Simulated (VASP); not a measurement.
# RbAs4BrO6 (P1) in VASP: single point with PBE

Aim: the single point of RbAs4BrO6 with PBE.

All numbers are computed with VASP 6.6.1; they aren't measurements. Logs are shortened: lines on timing, memory, paths and dates and some standing lists are left out, and cuts for length are marked.

### Step 1. The cell of the first run

The typed cell holds 12 atoms: a = 5.461 Å, b = 5.468 Å, c = 9.405 Å, α = 88.32°, β = 88.05°, γ = 61.68°.

### Step 2. Single point, PBE

Input file INCAR:

```
SYSTEM = RbAs4BrO6
ALGO = Normal
EDIFF = 1E-6
ENCUT = 600
GGA = PE
GGA_COMPAT = .FALSE.
ISIF = 2
ISMEAR = 1
LASPH = .TRUE.
LCHARG = .FALSE.
LREAL = .FALSE.
LWAVE = .FALSE.
NBANDS = 48
NELM = 120
PREC = Accurate
SIGMA = 0.0314
```

Input file KPOINTS:

```
Automatic mesh
0
Gamma
  4 4 2
  0 0.5 0
```

Input file POSCAR:

```
RbAs4BrO6
1.0
    2.7975422200      4.6891608000      0.0936284400
   -2.8049443200      4.6934347500      0.0807650100
    0.0219365800      0.1717013200      9.4037219600
As Br O Rb
4 1 6 1
Direct
    0.3596610000      0.3394570000      0.2042290000
    0.6856120000      0.6672180000      0.2057400000
    0.3247680000      0.3316560000      0.8035420000
    0.6626310000      0.6622830000      0.7806330000
    0.9755490000      0.0063430000      0.9894550000
    0.5121580000      0.4758820000      0.2966060000
    0.4829560000      0.0314210000      0.3161860000
    0.0096590000      0.4987330000      0.3295090000
    0.9898660000      0.5197230000      0.6761400000
    0.5020590000      0.0048510000      0.6889900000
    0.5088530000      0.5033860000      0.6837820000
    0.9977120000      0.0150250000      0.4972860000
```

Potentials or basis: VASP PAW PBE potentials, release 64 (As, Br, O, Rb_sv).

Launch:

```bash
> cat potpaw_PBE.64/As/POTCAR potpaw_PBE.64/Br/POTCAR potpaw_PBE.64/O/POTCAR potpaw_PBE.64/Rb_sv/POTCAR > POTCAR
> mpirun -np 1 vasp_std > vasp.out
```

OUTCAR:

```text
SYSTEM = RbAs4BrO6
   EDIFF = 1E-6
   ENCUT = 600
   GGA = PE
   ISIF = 2
   ISMEAR = 1
   LASPH = .TRUE.
   LREAL = .FALSE.
   NELM = 120
   PREC = Accurate

 ion  position               nearest neighbor table
   1  0.360  0.339  0.204-   6 1.64   7 1.81   8 2.03  12 4.16  12 4.17  12 4.30
   2  0.686  0.667  0.206-   6 1.89   8 1.97   7 2.05  12 4.14  12 4.21  12 4.25
   3  0.325  0.332  0.804-  10 1.92  11 1.98   9 2.03  12 4.25  12 4.28  12 4.34
   4  0.663  0.662  0.781-  11 1.76   9 1.84  10 1.85  12 4.11  12 4.13  12 4.21
   5  0.976  0.006  0.989-
   6  0.512  0.476  0.297-   1 1.64   2 1.89  12 3.27  12 3.50
   7  0.483  0.031  0.316-   1 1.81   2 2.05  12 3.14  12 3.30
   8  0.010  0.499  0.330-   2 1.97   1 2.03  12 3.07  12 3.25
   9  0.990  0.520  0.676-   4 1.84   3 2.03  12 3.16  12 3.26
  10  0.502  0.005  0.689-   4 1.85   3 1.92  12 3.22  12 3.32
  11  0.509  0.503  0.684-   4 1.76   3 1.98  12 3.24  12 3.37
  12  0.998  0.015  0.497-   8 3.07   7 3.14   9 3.16  10 3.22  11 3.24   8 3.25   9 3.26   6 3.27
                             7 3.30  10 3.32  11 3.37   6 3.50   4 4.11   4 4.13   2 4.14   1 4.16

  Warning from LATTYP: Got some problem with cell dimensions!
  Tried to take original basis but could not verify dimensions!
  LATTYP: Found a triclinic cell.
 ALAT       =     5.4610656255
 B/A-ratio  =     1.0258992149
 C/A-ratio  =     1.7222490247
 COS(alpha) =     0.0046140524
 COS(beta)  =     0.0340119929
 COS(gamma) =     0.5116532198

  Lattice vectors:

 A1 = (  -2.7975422200,  -4.6891608000,  -0.0936284400)
 A2 = (  -5.6024865400,   0.0042739500,  -0.0128634300)
 A3 = (  -0.0219365800,  -0.1717013200,  -9.4037219600)

Analysis of symmetry for initial positions (statically):
=====================================================================
 Subroutine PRICEL returns:
 Original cell was already a primitive cell.

 Routine SETGRP: Setting up the symmetry group for a
 triclinic supercell.

 Subroutine GETGRP returns: Found  1 space group operations
 (whereof  1 operations were pure point group operations)
 out of a pool of  2 trial point group operations.

The static configuration has the point symmetry C_1 .

Analysis of symmetry for dynamics (positions and initial velocities):
=====================================================================
 Subroutine PRICEL returns:
 Original cell was already a primitive cell.

 Routine SETGRP: Setting up the symmetry group for a
 triclinic supercell.

 Subroutine GETGRP returns: Found  1 space group operations
 (whereof  1 operations were pure point group operations)
 out of a pool of  2 trial point group operations.

The dynamic configuration has the point symmetry C_1 .

 Subroutine INISYM returns: Found  1 space group operations
 (whereof  1 operations are pure point group operations),
 and found     1 'primitive' translations

----------------------------------------------------------------------------------------

                                     Primitive cell

  volume of cell :     247.0720

  direct lattice vectors                    reciprocal lattice vectors
     2.797542220  4.689160800  0.093628440     0.178579054  0.106765177 -0.002365992
    -2.804944320  4.693434750  0.080765010    -0.178407445  0.106467964 -0.001527804
     0.021936580  0.171701320  9.403721960    -0.000245754 -0.001977424  0.106377552

  length of vectors
     5.461065625  5.468323818  9.405314947     0.208074216  0.207766643  0.106396213

  position of ions in fractional coordinates (direct lattice)
     0.359661000  0.339457000  0.204229000
     0.685612000  0.667218000  0.205740000
     0.324768000  0.331656000  0.803542000
     0.662631000  0.662283000  0.780633000
     0.975549000  0.006343000  0.989455000
     0.512158000  0.475882000  0.296606000
     0.482956000  0.031421000  0.316186000
     0.009659000  0.498733000  0.329509000
     0.989866000  0.519723000  0.676140000
     0.502059000  0.004851000  0.688990000
     0.508853000  0.503386000  0.683782000
     0.997712000  0.015025000  0.497286000

  ion indices of the primitive-cell ions
   primitive index   ion index
                 1           1
                 2           2
                 3           3
                 4           4
                 5           5
                 6           6
                 7           7
                 8           8
                 9           9
                10          10
                11          11
                12          12

----------------------------------------------------------------------------------------

 KPOINTS: Automatic mesh

Automatic generation of k-mesh.
 Grid dimensions read from file:
 generate k-points for:    4    4    2

 Generating k-lattice:

  Cartesian coordinates                     Fractional coordinates (reciprocal lattice)
     0.044644763  0.026691294 -0.000591498     0.250000000  0.000000000  0.000000000
    -0.044601861  0.026616991 -0.000381951    -0.000000000  0.250000000 -0.000000000
    -0.000122877 -0.000988712  0.053188776    -0.000000000 -0.000000000  0.500000000

  Length of vectors
     0.052018554  0.051941661  0.053198106

  Shift w.r.t. Gamma in fractional coordinates (k-lattice)
     0.000000000  0.500000000  0.000000000

 Subroutine IBZKPT returns following result:
 ===========================================

 Found     16 irreducible k-points:

 Following reciprocal coordinates:
            Coordinates               Weight
  0.000000  0.125000  0.000000      2.000000
  0.250000  0.125000  0.000000      2.000000
  0.500000  0.125000  0.000000      2.000000
 -0.250000  0.125000 -0.000000      2.000000
  0.000000  0.375000  0.000000      2.000000
  0.250000  0.375000  0.000000      2.000000
[... 8 lines left out ...]
  0.500000  0.375000  0.500000      2.000000
 -0.250000  0.375000  0.500000      2.000000
   k-points           NKPTS =     16   k-points in BZ     NKDIM =     16   number of bands    NBANDS=     48
   number of dos      NEDOS =    301   number of ions     NIONS =     12
   total plane-waves  NPLWV = 184320
   dimension x,y,z NGX =    48 NGY =   48 NGZ =   80
   dimension x,y,z NGXF=    96 NGYF=   96 NGZF=  160
   ions per type =               4   1   6   1
   NGX,Y,Z   is equivalent  to a cutoff of  14.61, 14.59, 14.14 a.u.
   NGXF,Y,Z  is equivalent  to a cutoff of  29.22, 29.19, 28.28 a.u.
 SYSTEM =  RbAs4BrO6
   PREC   = accura    normal or accurate (medium, high low for compatibility)
   ISTART =      0    job   : 0-new  1-cont  2-samecut
   ICHARG =      2    charge: 1-file 2-atom 10-const
   ISPIN  =      1    spin polarized calculation?
   LNONCOLLINEAR =      F non collinear calculations
   LSORBIT =      F    spin-orbit coupling
   LASPH  =      T    aspherical Exc in radial PAW
   ENCUT  =  600.0 eV  44.10 Ry    6.64 a.u.  10.91 10.92 18.78*2*pi/ulx,y,z
   NELM   =    120;   NELMIN=  2; NELMDL= -5     # of ELM steps
   EDIFF  = 0.1E-05   stopping-criterion for ELM
   LREAL  =      F    real-space projection
   EDIFFG = 0.1E-04   stopping-criterion for IOM
   NSW    =      0    number of steps for IOM
   IBRION =     -1    ionic relax: 0-MD 1-quasi-New 2-CG
   NFREE  =      0    steps in history (QN), initial steepest desc. (CG)
   ISIF   =      2    stress and relaxation
   ISYM   =      2    0-nonsym 1-usesym 2-fastsym
   POTIM  = 0.5000    time-step for ionic-motion
   TEBEG  =    0.0;   TEEND  =   0.0 temperature during run
   PSTRESS=    0.0 pullay stress
   NELECT =      72.0000    total number of electrons
   NUPDOWN=      -1.0000    fix difference up-down
   EMIN   =  10.00;   EMAX   =-10.00  energy-range for DOS
   EFERMI =   0.00;   METHOD = LEGACY
   ISMEAR =     1;   SIGMA  =   0.03  broadening in eV -4-tet -1-fermi 0-gaus
   EFERMI_NEDOS =   21; number of points for ismear=-14 and -15
   IALGO  =     38    algorithm
   IMIX   =      4    mixing-type and parameters
     AMIX     =   0.40;   BMIX     =  1.00
     AMIX_MAG =   1.60;   BMIX_MAG =  1.00
  volume/ion in A,a.u.               =      20.59       138.94
  Fermi-wavevector in a.u.,A,eV,Ry     =   1.085370  2.051052 16.028044  1.178028
  Thomas-Fermi vector in A             =   2.221482
   LORBIT       =      0    0 simple, 1 ext, 2 COOP (PROOUT), +10 PAW based schemes
   GGA     = PE    functional components
   LHFCALC =     F    Hartree Fock is set to
   AEXX    =    0.0000 exact exchange contribution
   IVDW    =     0    specifies the selected vdW correction
   LEPSILON=     F    determine dielectric tensor
   LRPA    =     F    only Hartree local field effects (RPA)
 non-spin polarized calculation
 Methfessel and Paxton  Order N= 1 SIGMA  =   0.03
  energy-cutoff  :      600.00
  volume of cell :      247.07
 maximum number of plane-waves:      8260
 NGX is ok and might be reduce to    48
   NGX = 21   NGY = 21   NGZ = 37

 number of electron      71.9999998 magnetization

 Free energy of the ion-electron system (eV)
  ---------------------------------------------------
  ext. energy  EPLUGINS =         0.00000000
  ---------------------------------------------------
  free energy    TOTEN  =       -65.22555446 eV

  energy without entropy =      -65.22599614  energy(sigma->0) =      -65.22570169

 E-fermi :   0.4324     XC(G=0):  -8.4613

 val. band max:        0.4105182615   @ k =  -0.0000   0.3750   0.5000
 cond. band min:       2.8982940443   @ k =   0.0000   0.1250   0.0000
 fundamental gap:      2.4877757828
 Fermi energy:         0.4324414498

 k-point     1 :       0.0000    0.1250    0.0000
  band No.  band energies     occupation
      1     -23.9292      2.00000
      2     -19.9605      2.00000
      3     -18.9746      2.00000
      4     -17.4181      2.00000
      5     -17.2662      2.00000
      6     -16.8852      2.00000
[... 40 lines left out ...]
     47       6.7698      0.00000
     48       8.0192      0.00000
[... 763 lines left out ...]
     47       7.5405      0.00000
     48       8.2930      0.00000

------------------------ aborting loop because EDIFF is reached ----------------------------------------

  FORCE on cell =-STRESS in cart. coord.  units (eV):
  Direction    XX          YY          ZZ          XY          YZ          ZX
  --------------------------------------------------------------------------------------
  -------------------------------------------------------------------------------------
  Total      -11.1636297      1.9010821     -3.5143014     -0.7386111      4.1515137      0.6003508
  in kB      -72.3923102     12.3278655    -22.7890395     -4.7896395     26.9211428      3.8930690
  external PRESSURE =     -27.6178280 kB  Pullay stress =       0.0000000 kB

 VOLUME and BASIS-vectors are now :
 -----------------------------------------------------------------------------
  energy-cutoff  :      600.00
  volume of cell :      247.07
      direct lattice vectors                 reciprocal lattice vectors
     2.797542220  4.689160800  0.093628440     0.178579054  0.106765177 -0.002365992
    -2.804944320  4.693434750  0.080765010    -0.178407445  0.106467964 -0.001527804
     0.021936580  0.171701320  9.403721960    -0.000245754 -0.001977424  0.106377552

 POSITION                                       TOTAL-FORCE (eV/Angst)
 -----------------------------------------------------------------------------------
      0.05849      3.31479      1.98160        -1.112847     -5.308499     -1.918526
      0.05103      6.38181      2.05280         0.365499      1.621329      2.184782
     -0.00410      3.21746      7.61348        -0.123683     -0.023216     -3.196372
      0.01320      6.34960      7.45639         0.193360      1.252236      1.458330
      2.73305      4.77417      9.39641        -0.035153      0.056269      0.080319
      0.10447      4.68604      2.87559        -0.093001      5.211455      2.783449
      1.26989      2.46642      3.02108         2.072603     -1.102110     -0.965245
     -1.36467      2.44264      3.13980        -1.215468     -0.380230     -2.462146
      1.32623      7.19702      6.49289         1.257166      0.495720      1.264816
      1.40604      2.49530      6.52647        -1.214850      0.442566      0.655432
      0.02657      4.86611      6.51839        -0.117998     -2.237528      0.027763
      2.75991      4.83434      4.77097         0.024372     -0.027993      0.087399
 -----------------------------------------------------------------------------------
    total drift:                               -0.000199     -0.000402     -0.000006

  FREE ENERGIE OF THE ION-ELECTRON SYSTEM (eV)
  ---------------------------------------------------
  free  energy   TOTEN  =       -65.2255544598 eV

  energy  without entropy=      -65.2259961388  energy(sigma->0) =      -65.22570169
```

Run time: 5.1 min. Hardware: 1 thread of Intel Xeon (Emerald Rapids), shared host; peak memory 0.56 GiB.

What came out:

```yaml
Free_energy: -65.2256 eV
Pressure: -2.8 GPa
Largest_force: 5.909 eV/Å
Band_gap_on_the_k_mesh: 2.49 eV (least direct gap 2.64 eV)
```

Forces on the atoms (eV/Å):
```
As  -1.113 -5.308 -1.919
As   0.365  1.621  2.185
As  -0.124 -0.023 -3.196
As   0.193  1.252  1.458
Br  -0.035  0.056  0.080
O   -0.093  5.211  2.783
O    2.073 -1.102 -0.965
O   -1.215 -0.380 -2.462
O    1.257  0.496  1.265
O   -1.215  0.443  0.655
O   -0.118 -2.238  0.028
Rb   0.024 -0.028  0.087
```

Levels at points of the mesh, in eV from the valence-band top:
```csv
k point,band 32,band 33,band 34,band 35,band 36,band 37,band 38,band 39,band 40,band 41
"(0.00, 0.12, 0.00)",-0.84,-0.81,-0.76,-0.67,-0.15,2.49,3.01,3.20,3.60,3.88
```

Caveat: the stress differs along the axes, from -7 to 1 GPa; a shifted mesh leaves out Γ, where band edges can lie; forces of over 1 eV/Å act on the atoms, so gaps and moduli don't describe the material at rest. A k mesh can miss the band edges.
